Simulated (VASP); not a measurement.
Write the native input for VASP 6.6.1 that does the following.

| Quantity | Value |
| --- | --- |
| Task | single point |
| Functional | r2SCAN |
| Potentials or basis | VASP PAW PBE potentials, release 64 (Sc_sv) |
| Cutoff | 520 eV |
| k mesh | 18 × 18 × 18 |
| Occupations | gaussian, width 0.15 eV |
| Spin | no spin polarisation |
| Dipole correction | no |
| Further INCAR settings | ALGO = Normal; EDIFF = 1e-06; NBANDS = 12 |

The system is Sc.

```
Sc
1.0
    -1.92679    1.91721    1.71760
     1.92679   -1.91721    1.71760
     1.92679    1.91721   -1.71760
Sc
1
Direct
  0.00000 0.00000 0.00000
```

This cell differs from its parent crystal: strain +0.0050 x Voigt [1, 0, 0, 0, 0, 0].

These files were run (other wordings do the same):

POSCAR

```
Sc
1.0
   -1.9267915133      1.9172054859      1.7176030000
    1.9267915133     -1.9172054859      1.7176030000
    1.9267915133      1.9172054859     -1.7176030000
Sc
1
Direct
    0.0000000000      0.0000000000      0.0000000000
```

INCAR.step1

```
ALGO     = Normal         # electronic algorithm
EDIFF    = 1E-4           # SCF threshold, eV
ENCUT    = 520            # plane-wave cutoff, eV
GGA      = PE             # functional
ISMEAR   = 0              # smearing method
LASPH    = True           # aspherical terms in the spheres
LCHARG   = False          # write CHGCAR
LREAL    = False          # projectors in reciprocal space
LWAVE    = True           # write WAVECAR
NBANDS   = 12             # bands
NELM     = 100            # most SCF steps
PREC     = Accurate       # precision mode
SIGMA    = 0.15           # smearing width, eV
```

INCAR.step2

```
ALGO     = Normal         # electronic algorithm
EDIFF    = 1E-6           # SCF threshold, eV
ENCUT    = 520            # plane-wave cutoff, eV
ISIF     = 2              # what is computed and relaxed
ISMEAR   = 0              # smearing method
ISTART   = 1            
LASPH    = True           # aspherical terms in the spheres
LCHARG   = False          # write CHGCAR
LMIXTAU  = True         
LREAL    = False          # projectors in reciprocal space
LWAVE    = False          # write WAVECAR
METAGGA  = R2SCAN         # meta-GGA
NBANDS   = 12             # bands
NELM     = 100            # most SCF steps
PREC     = Accurate       # precision mode
SIGMA    = 0.15           # smearing width, eV
```

KPOINTS

```
k-points
0
Gamma
  18 18 18
```

Potentials or basis: VASP PAW PBE potentials, release 64 (Sc_sv).

Launch:

```bash
$ cat potpaw_PBE.64/Sc_sv/POTCAR > POTCAR
$ cp INCAR.step1 INCAR
$ mpirun -np 1 vasp_std > vasp.out
$ cp INCAR.step2 INCAR
$ mpirun -np 1 vasp_std > vasp.out
```

Results of the run:

The pressure is -0.4 GPa. The band gap on the k mesh is zero (an odd number of electrons rules out a gap without spin polarisation).

Caveat: the cell differs from its parent crystal (strain +0.0050 x Voigt [1, 0, 0, 0, 0, 0]); the PAW data sets were made with another functional, which shifts forces and pressure a little.

It took 4.3 min on 1 thread of Intel(R) Xeon(R) 6975P-C (Granite Rapids), on a shared host, peak memory 0.35 GiB.
